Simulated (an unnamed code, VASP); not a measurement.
Ti: VASP beside the unnamed code

```
Ti
1.0
     0.00000    2.05734    2.05734
     2.05734    0.00000    2.05734
     2.05734    2.05734    0.00000
Ti
1
Direct
  0.00000 0.00000 0.00000
```

Alike in both runs: task relaxation of cell and atoms; functional r2SCAN; k mesh 24 × 24 × 24; occupations gaussian, width 0.1 eV; no spin polarisation.

```csv
,VASP,unnamed code
version,VASP 6.6.1,unnamed code
potentials or method,"VASP PAW PBE potentials, release 64 (Ti_sv)","scalar-relativistic, plane waves, PAW"
plane-wave cutoff (eV),600,500
valence electrons in the cell,12,12
```

```csv
,VASP,unnamed code,unnamed code less VASP
"gap on the k mesh at the Fermi level, each at its own relaxed structure (eV)",none,none,-
relaxed volume (Å³/atom),17.44,17.36,-0.080
relaxed length of the cell vector where the two differ most in proportion (Å),2.911,2.906,-0.0045
```

VASP's potentials were made for PBE, not for r2SCAN. A gap of «none» marks a metal or a gap that the smearing closes.
